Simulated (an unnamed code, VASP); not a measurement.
## K in VASP and in the unnamed code

The input POSCAR:

```
K
1.0
    4.8279631993      0.0000000000      0.0000000000
   -2.4139815997      4.1811387792      0.0000000000
    0.0000000000      0.0000000000      7.8843661157
K
2
Direct
    0.3333333333      0.6666666667      0.2500000000
    0.6666666667      0.3333333333      0.7500000000
```

INCAR.step1

```
PREC = Accurate ; ENCUT = 520
ISMEAR = -1 ; SIGMA = 0.1
LREAL = False ; LASPH = True
NELM = 100 ; NBANDS = 16
GGA = PE ; ALGO = Normal
EDIFF = 1E-4 ; LWAVE = True
LCHARG = False
```

File INCAR.step2:

```
PREC = Accurate ; ENCUT = 520
EDIFF = 1E-7 ; ISMEAR = -1
SIGMA = 0.1 ; LREAL = False
LASPH = True ; NELM = 100
ALGO = Normal ; ISIF = 2
LWAVE = False ; LCHARG = False
METAGGA = R2SCAN ; LMIXTAU = True
NBANDS = 16 ; ISTART = 1
```

KPOINTS

```
Automatic mesh
0
Gamma
  9 9 5
```

Input for the unnamed code:

```yaml
crystal:
  lattice:
    - [4.8279631993, 0.0, 0.0]
    - [-2.4139815997, 4.1811387792, 0.0]
    - [0.0, 0.0, 7.8843661157]
  atoms:
    - { symbol: K, position: [0.3333333333, 0.6666666667, 0.25] }
    - { symbol: K, position: [0.6666666667, 0.3333333333, 0.75] }
hamiltonian:
  xc: r2scan
  pseudopotentials:
    kind: paw
    paw:
      K: "pseudopotentials/K.paw"
basis:
  ecutwfc: 500
  fft_grid_basis: typed
kpoints:
  mp_grid: { grid: [9, 9, 5], shift: [0, 0, 0] }
magnetization:
  spin_polarized: false
scf:
  occupations: { method: fermi_dirac, width: 0.1 }
  lower_state_search: "off"
output:
  stress: true
```

Alike in both runs: task single point; functional r2SCAN; k mesh 9 × 9 × 5; occupations fermi-dirac, width 0.1 eV; no spin polarisation.

|  | VASP | unnamed code |
| --- | --- | --- |
| version | VASP 6.6.1 | unnamed code |
| potentials or method | VASP PAW PBE potentials, release 64 (K_sv) | plane waves (500 eV) with PAW, scalar-relativistic |
| plane-wave cutoff (eV) | 520 | 500 |
| valence electrons in the cell | 18 | 18 |

```tsv
	VASP	unnamed code	unnamed code less VASP
pressure (GPa)	-0.1	-0.1	+0.02
```

VASP's potentials were made for PBE, not for r2SCAN.

How long it took:

- unnamed code: 16 s of wall time on 1 thread of an Intel Xeon Platinum 8259CL (Skylake/Cascade Lake), started by `dft run input.yaml --threads 1 --pin off --max-ram 3584MiB --backend cpu --events-out ev --progress --plain --runs-dir out`.

Each run was timed once on a host shared with other jobs, which can slow it. A run may also have computed things that aren't shown. The unnamed code was a development build. These times show the scale of the cost.
